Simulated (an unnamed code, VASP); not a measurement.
## One calculation of HfSi2, two programs

File INCAR:

```
  PREC = Accurate
  ENCUT = 500
  EDIFF = 1E-7
  ISMEAR = 1
  SIGMA = 0.1
  LREAL = False
  LASPH = True
  NELM = 120
  ALGO = Normal
  ISIF = 3
  LWAVE = False
  LCHARG = False
  GGA = PE
  IBRION = 2
  NSW = 80
  EDIFFG = -0.01
  GGA_COMPAT = False
  NELMIN = 4
```

The input KPOINTS:

```
regular mesh
0
Gamma
  12 12 12
```

The input POSCAR:

```
HfSi2
1.0
    1.8360000000     -7.2850000000      0.0000000000
    1.8360000000      7.2850000000      0.0000000000
    0.0000000000      0.0000000000      3.6410000000
Hf Si
2 4
Direct
    0.8940000000      0.1060000000      0.2500000000
    0.1060000000      0.8940000000      0.7500000000
    0.5590000000      0.4410000000      0.2500000000
    0.4410000000      0.5590000000      0.7500000000
    0.2500000000      0.7500000000      0.2500000000
    0.7500000000      0.2500000000      0.7500000000
```

Input for the unnamed code:

```yaml
crystal:
  lattice:
    - [1.836, -7.285, 0.0]
    - [1.836, 7.285, 0.0]
    - [0.0, 0.0, 3.641]
  atoms:
    - { symbol: Hf, position: [0.894, 0.106, 0.25] }
    - { symbol: Hf, position: [0.106, 0.894, 0.75] }
    - { symbol: Si, position: [0.559, 0.441, 0.25] }
    - { symbol: Si, position: [0.441, 0.559, 0.75] }
    - { symbol: Si, position: [0.25, 0.75, 0.25] }
    - { symbol: Si, position: [0.75, 0.25, 0.75] }
scf:
  occupations: { method: methfessel_paxton, width: 0.1 }
output:
  forces: true
  stress: true
  eigenvalues: true
  write_density: true
  write_potential: true
  elf: true
  volumetric_format: npy
kpoints:
  mp_grid: { grid: [12, 12, 12] }
hamiltonian:
  xc: pbe
relax:
  f_tol: 0.01
  adjacent_minimum: "off"
  cell: { stress_tol: 0.05 }
```

Alike in both runs: task relaxation of cell and atoms; functional PBE; k mesh 12 × 12 × 12; occupations methfessel-paxton of order 1, width 0.1 eV; no spin polarisation.

|  | VASP | unnamed code |
| --- | --- | --- |
| version | VASP 6.6.1 | unnamed code |
| potentials or method | VASP PAW PBE potentials, release 64 (Hf_pv, Si) | scalar-relativistic, plane waves, PAW |
| plane-wave cutoff (eV) | 500 | 420 |
| valence electrons in the cell | 36 | 68 |

```tsv
	VASP	unnamed code	unnamed code less VASP
gap on the k mesh at the Fermi level, each at its own relaxed structure (eV)	none	none	-
relaxed volume (Å³/atom)	16.38	16.38	+0.002
relaxed length of the cell vector where the two differ most in proportion (Å)	3.659	3.660	+0.0010
```

A gap of «none» marks a metal or a gap that the smearing closes. VASP's potentials hold 36 valence electrons a cell and the unnamed code's 68, so a difference there can come from the potentials and not from the codes.

Spin-orbit coupling is off throughout.

Cost of the runs:

|  | unnamed code | VASP |
| --- | --- | --- |
| wall time | 45 s | not given |
| run on | 8 threads | 1 core |
| processor | Intel Xeon Platinum 8488C (Sapphire Rapids) | Intel Xeon 6975P-C (Granite Rapids) |
| launch command | `dft run input.yaml --threads 8 --pin off --max-ram 40960MiB --backend cpu --events-out ev --progress --plain --runs-dir out` | `mpirun -np 1 vasp_std > vasp.out` |

Each time is that of a single run on a host shared with other jobs, which can slow it. The unnamed code's time covers its whole relaxation, of 6 steps. The unnamed code was a development build. These times show the scale of the cost.
